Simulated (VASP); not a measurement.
# BN in VASP: single point with PBE

Aim: the single point of BN with PBE.

Everything below comes from runs of VASP 6.6.1. Logs are shortened: lines on timing, memory, paths and dates and some standing lists are left out, and cuts for length are marked.

## Step 1: The cell of the first run

The cell holds a slab with vacuum, 18 atoms: a = 7.530 Å, b = 7.530 Å, c = 13.000 Å, α = 90.00°, β = 90.00°, γ = 120.00°.

## Step 2: Single point, PBE

Contents of INCAR:

```
SYSTEM = BN
PREC     = Accurate       ! precision mode
ENCUT    = 520            ! plane-wave cutoff, eV
EDIFF    = 1E-6           ! SCF threshold, eV
ISMEAR   = -1             ! smearing method
SIGMA    = 0.05           ! smearing width, eV
LREAL    = Auto         
LASPH    = .TRUE.         ! aspherical terms in the spheres
NELM     = 100            ! most SCF steps
ALGO     = Normal         ! electronic algorithm
ISIF     = 2              ! what is computed and relaxed
LWAVE    = .FALSE.        ! write WAVECAR
LCHARG   = .TRUE.         ! write CHGCAR
GGA      = PE             ! functional
LELF     = .TRUE.         ! ELF
LVHAR    = .TRUE.       
NBANDS   = 51             ! bands
```

Contents of KPOINTS:

```
regular mesh
0
G
  2 2 1
  0 0 0
```

Contents of POSCAR:

```
BN
1.0
    7.5300000000      0.0000000000      0.0000000000
   -3.7650000000      6.5211710000      0.0000000000
    0.0000000000      0.0000000000     13.0000000000
B N
9 9
Direct
   -0.0049597617     -0.0030669338      0.0843000000
    0.0105145339      0.3511485897      0.0846384615
   -0.0064971133      0.6612156007      0.0786769231
    0.3342657798      0.0035116392      0.0861769231
    0.3267302098      0.3249876441      0.0586153846
    0.3332408804      0.6626570596      0.0945000000
    0.6726097146      0.0031742765      0.0867846154
    0.6600528679      0.3251256561      0.0497384615
    0.6741902050      0.6676101577      0.0809000000
    0.2099490473      0.0969764479      0.0714384615
    0.2258689228      0.4489224405      0.0600307692
    0.2155567270      0.7716712229      0.1011000000
    0.5608195181      0.1124491292      0.0746384615
    0.5469586377      0.4509159475      0.0440538462
    0.5670332591      0.7754742208      0.0909615385
    0.8992887962      0.1250848966      0.0893538462
    0.8859462150      0.4466069054      0.0698153846
    0.8884769489      0.7747228220      0.0816461538
```

Potentials or basis: VASP PAW PBE potentials, release 64 (B, N).

On the command line:

```console
cat potpaw_PBE.64/B/POTCAR potpaw_PBE.64/N/POTCAR > POTCAR
mpirun -np 1 vasp_std > vasp.out
```

OUTCAR:

```text
SYSTEM = BN
   PREC = Accurate
   ENCUT = 520
   EDIFF = 1E-6
   ISMEAR = -1
   LREAL = Auto
   LASPH = .TRUE.
   NELM = 100
   ISIF = 2
   GGA = PE

 ion  position               nearest neighbor table
   1  0.995  0.997  0.084-  10 1.41  18 1.45  16 1.47
   2  0.011  0.351  0.085-  11 1.44  17 1.45  16 1.48
   3  0.994  0.661  0.079-  17 1.40  18 1.43  12 1.48
   4  0.334  0.004  0.086-  10 1.44  13 1.49  12 1.52
   5  0.327  0.325  0.059-  14 1.45  11 1.47  10 1.50
   6  0.333  0.663  0.094-  11 1.46  12 1.48  15 1.53
[... 10 lines left out ...]
  17  0.886  0.447  0.070-   3 1.40   2 1.45   8 1.50
  18  0.888  0.775  0.082-   9 1.40   3 1.43   1 1.45

  LATTYP: Found a hexagonal cell.
 ALAT       =     7.5300000000
 C/A-ratio  =     1.7264276228

  Lattice vectors:

 A1 = (   7.5300000000,   0.0000000000,   0.0000000000)
 A2 = (  -3.7650000000,   6.5211710000,   0.0000000000)
 A3 = (   0.0000000000,   0.0000000000,  13.0000000000)

Analysis of symmetry for initial positions (statically):
=====================================================================
 Subroutine PRICEL returns:
 Original cell was already a primitive cell.

 Routine SETGRP: Setting up the symmetry group for a
 hexagonal supercell.

 Subroutine GETGRP returns: Found  1 space group operations
 (whereof  1 operations were pure point group operations)
 out of a pool of 24 trial point group operations.

The static configuration has the point symmetry C_1 .

Analysis of symmetry for dynamics (positions and initial velocities):
=====================================================================
 Subroutine PRICEL returns:
 Original cell was already a primitive cell.

 Routine SETGRP: Setting up the symmetry group for a
 hexagonal supercell.

 Subroutine GETGRP returns: Found  1 space group operations
 (whereof  1 operations were pure point group operations)
 out of a pool of 24 trial point group operations.

The dynamic configuration has the point symmetry C_1 .

 Subroutine INISYM returns: Found  1 space group operations
 (whereof  1 operations are pure point group operations),
 and found     1 'primitive' translations

----------------------------------------------------------------------------------------

[... 104 lines left out ...]
   LREAL  =      T    real-space projection
   EDIFFG = 0.1E-04   stopping-criterion for IOM
   NSW    =      0    number of steps for IOM
   IBRION =     -1    ionic relax: 0-MD 1-quasi-New 2-CG
   NFREE  =      0    steps in history (QN), initial steepest desc. (CG)
   ISIF   =      2    stress and relaxation
   ISYM   =      2    0-nonsym 1-usesym 2-fastsym
   POTIM  = 0.5000    time-step for ionic-motion
   TEBEG  =    0.0;   TEEND  =   0.0 temperature during run
   PSTRESS=    0.0 pullay stress
   NELECT =      72.0000    total number of electrons
   NUPDOWN=      -1.0000    fix difference up-down
   EMIN   =  10.00;   EMAX   =-10.00  energy-range for DOS
   EFERMI =   0.00;   METHOD = LEGACY
   ISMEAR =    -1;   SIGMA  =   0.05  broadening in eV -4-tet -1-fermi 0-gaus
   EFERMI_NEDOS =   21; number of points for ismear=-14 and -15
   IALGO  =     38    algorithm
   IMIX   =      4    mixing-type and parameters
     AMIX     =   0.40;   BMIX     =  1.00
     AMIX_MAG =   1.60;   BMIX_MAG =  1.00
  volume/ion in A,a.u.               =      35.46       239.32
  Fermi-wavevector in a.u.,A,eV,Ry     =   0.790978  1.494732  8.512431  0.625646
  Thomas-Fermi vector in A             =   1.896427
   LORBIT       =      0    0 simple, 1 ext, 2 COOP (PROOUT), +10 PAW based schemes
   GGA     = PE    functional components
   LHFCALC =     F    Hartree Fock is set to
   AEXX    =    0.0000 exact exchange contribution
   IVDW    =     0    specifies the selected vdW correction
   LEPSILON=     F    determine dielectric tensor
   LRPA    =     F    only Hartree local field effects (RPA)
 non-spin polarized calculation
  energy-cutoff  :      520.00
  volume of cell :      638.36
 maximum number of plane-waves:     17178
   NGX = 29   NGY = 29   NGZ = 49

 number of electron      71.9999997 magnetization

 Free energy of the ion-electron system (eV)
  ---------------------------------------------------
  ext. energy  EPLUGINS =         0.00000000
  ---------------------------------------------------
  free energy    TOTEN  =      -156.17064021 eV

  energy without entropy =     -156.17064021  energy(sigma->0) =     -156.17064021

 E-fermi :  -2.5240     XC(G=0):  -3.2562

 val. band max:       -3.7013711971   @ k =   0.0000   0.0000   0.0000
 cond. band min:       0.4666446055   @ k =   0.0000   0.0000   0.0000
 fundamental gap:      4.1680158026
 Fermi energy:        -2.5240137468

 k-point     1 :       0.0000    0.0000    0.0000
  band No.  band energies     occupation
      1     -21.3207      2.00000
      2     -19.7175      2.00000
      3     -19.5670      2.00000
      4     -19.5345      2.00000
      5     -19.3551      2.00000
      6     -19.1170      2.00000
[... 193 lines left out ...]
     47       3.3782      0.00000
     48       3.6075      0.00000
 [bands above 48 left out]

------------------------ aborting loop because EDIFF is reached ----------------------------------------

  FORCE on cell =-STRESS in cart. coord.  units (eV):
  Direction    XX          YY          ZZ          XY          YZ          ZX
  --------------------------------------------------------------------------------------
  -------------------------------------------------------------------------------------
  Total       -1.5089571     -7.2188390     -2.5065654      0.1769996     -0.2096933     -1.2090031
  in kB       -3.7872463    -18.1181571     -6.2910873      0.4442414     -0.5262973     -3.0344087
  external PRESSURE =      -9.3988302 kB  Pullay stress =       0.0000000 kB

 VOLUME and BASIS-vectors are now :
 -----------------------------------------------------------------------------
  energy-cutoff  :      520.00
  volume of cell :      638.36
      direct lattice vectors                 reciprocal lattice vectors
     7.530000000  0.000000000  0.000000000     0.132802125  0.076673346  0.000000000
    -3.765000000  6.521171000  0.000000000     0.000000000  0.153346692  0.000000000
     0.000000000  0.000000000 13.000000000     0.000000000  0.000000000  0.076923077

 POSITION                                       TOTAL-FORCE (eV/Angst)
 -----------------------------------------------------------------------------------
      3.73920      6.50117      1.09590        -0.498053      0.320501     -0.107337
     -1.24290      2.28990      1.10030        -0.348961     -2.346868     -2.039449
      4.99160      4.31190      1.02280         1.084350      1.495044      0.858724
      2.50380      0.02290      1.12030         0.422021     -2.334405     -0.423363
      1.23670      2.11930      0.76200        -0.367718      0.859797     -0.190385
      0.01440      4.32130      1.22850         0.886338      1.038274     -2.071399
[... 10 lines left out ...]
      4.98970      2.91240      0.90760        -0.301918     -1.206035     -0.387815
      3.77340      5.05210      1.06140         0.100350      0.798916      0.143940
 -----------------------------------------------------------------------------------
    total drift:                                0.013432      0.001936     -0.000979

  FREE ENERGIE OF THE ION-ELECTRON SYSTEM (eV)
  ---------------------------------------------------
  free  energy   TOTEN  =      -156.1706402054 eV

  energy  without entropy=     -156.1706402054  energy(sigma->0) =     -156.17064021
```

stdout:

```text
POSCAR found type information on POSCAR B N
 POSCAR found :  2 types and      18 ions
 scaLAPACK will be used
 LDA part: xc-table for (Slater+PW92), standard interpolation
 POSCAR, INCAR and KPOINTS ok, starting setup
 FFT: planning ... GRIDC
 FFT: planning ... GRID_SOFT
 FFT: planning ... GRID
 WAVECAR not read
 entering main loop
```

Run time: 9.4 min. Hardware: 1 thread of AMD EPYC, shared host; peak memory 0.59 GiB.

Results:

```
Free energy            : -156.1706 eV
Largest force          : 4.079 eV/Å
Band gap on the k mesh : 4.17 eV
```

Forces on the atoms (eV/Å):
```
B   -0.498  0.321 -0.107
B   -0.349 -2.347 -2.039
B    1.084  1.495  0.859
B    0.422 -2.334 -0.423
B   -0.368  0.860 -0.190
B    0.886  1.038 -2.071
B    0.917 -0.197  0.297
B   -0.384  2.689  1.979
B   -1.562 -1.883 -1.927
N    1.818  3.044 -0.025
N   -0.409  0.044  2.347
N    1.243  1.102 -0.472
N   -1.752 -1.115 -0.271
N    3.213 -2.228  1.163
N   -3.397  1.471  0.956
N   -0.662 -1.553  0.170
N   -0.302 -1.206 -0.388
N    0.100  0.799  0.144
```

Caveat: the k points lie up to 0.48 Å⁻¹ apart; the atoms stand as in a frame of molecular dynamics.
